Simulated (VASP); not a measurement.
Input of a VASP 6.6.1 run:

INCAR

```
  ALGO = Normal
  EDIFF = 1E-6
  ENCUT = 600
  GGA = CA
  GGA_COMPAT = F
  ISIF = 2
  ISMEAR = 0
  LASPH = T
  LCHARG = F
  LREAL = F
  LWAVE = F
  NBANDS = 16
  NELM = 120
  PREC = Accurate
  SIGMA = 0.02
```

File KPOINTS:

```
k-points
0
Gamma
  15 15 8
```

File POSCAR:

```
AlN
1.0
    2.9846919508      0.0000000000      0.0000000000
   -1.4923459754      2.5848190518      0.0000000000
    0.0000000000      0.0000000000      4.7181209818
Al N
2 2
Direct
    0.3333333333      0.6666666667     -0.0028604856
    0.6666666667      0.3333333333      0.4971395144
    0.3333333333      0.6666666667      0.3828604856
    0.6666666667      0.3333333333      0.8828604856
```

Potentials or basis: VASP PAW LDA potentials, release 64 (Al, N).

Run with:

```sh
$ cat potpaw_LDA.64/Al/POTCAR potpaw_LDA.64/N/POTCAR > POTCAR
$ mpirun -np 1 vasp_std > vasp.out
```

(1) What does it give for the pressure?

(2) What does it give for the band gap on the k mesh?

Results:

(1) 31.1 GPa.

(2) 4.90 eV (least direct gap 5.39 eV).

Caveat: the cell stands under pressure.

The LDA single point behind this (4 atoms in its input) took 48 s (wall time) on one MPI rank of Intel Xeon 8481C. The host was shared, so the time is rough.
